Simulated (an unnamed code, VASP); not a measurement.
# One calculation of In, two programs

File INCAR:

```
SYSTEM = In
AGGAC = 1.0
AGGAX = 1.0
ALDAC = 0.0
ALDAX = 1.0
ALGO = Normal
EDIFF = 1E-6
ENCUT = 500
GGA = B5
GGA_COMPAT = .False.
ISIF = 2
ISMEAR = -1
LASPH = .True.
LCHARG = .False.
LREAL = .False.
LWAVE = .False.
NBANDS = 20
NELM = 120
PREC = Accurate
SIGMA = 0.1
```

The input KPOINTS:

```
k-points
0
Gamma
  11 11 9
  0 0 0
```

Contents of POSCAR:

```
In
1.0
   -3.2342254436      3.6816863710      1.5651460763
    3.6816863710     -3.2342254436      1.5651460763
    2.6130964464      2.6130964464     -0.7456205683
In
2
Direct
    0.0067000097      0.9932999903      0.0000000000
    0.7432999903      0.2567000097      0.5000000000
```

Input for the unnamed code:

```yaml
crystal:
  lattice:
    - [-3.2342254436, 3.681686371, 1.5651460763]
    - [3.681686371, -3.2342254436, 1.5651460763]
    - [2.6130964464, 2.6130964464, -0.7456205683]
  atoms:
    - { symbol: In, position: [0.0067000097, 0.9932999903, 0.0] }
    - { symbol: In, position: [0.7432999903, 0.2567000097, 0.5] }
hamiltonian:
  xc: blyp
  pseudopotentials:
    kind: paw
    paw:
      In: "pseudopotentials/In.paw"
basis:
  ecutwfc: 420
  fft_grid_basis: typed
kpoints:
  mp_grid: { grid: [11, 11, 9], shift: [0, 0, 0] }
magnetization:
  spin_polarized: false
scf:
  occupations: { method: fermi_dirac, width: 0.1 }
  lower_state_search: "off"
output:
  stress: true
```

Alike in both runs: task single point; functional BLYP; k mesh 11 × 11 × 9; occupations fermi-dirac, width 0.1 eV; no spin polarisation.

```csv
,VASP,unnamed code
version,VASP 6.6.1,unnamed code
potentials or method,"VASP PAW PBE potentials, release 64 (In_d)","plane waves (420 eV) with PAW, scalar-relativistic"
plane-wave cutoff (eV),500,420
valence electrons in the cell,26,26
```

```tsv
	VASP	unnamed code	unnamed code less VASP
pressure (GPa)	2.2	2.2	+0.03
```

VASP's potentials were made for PBE, not for BLYP.
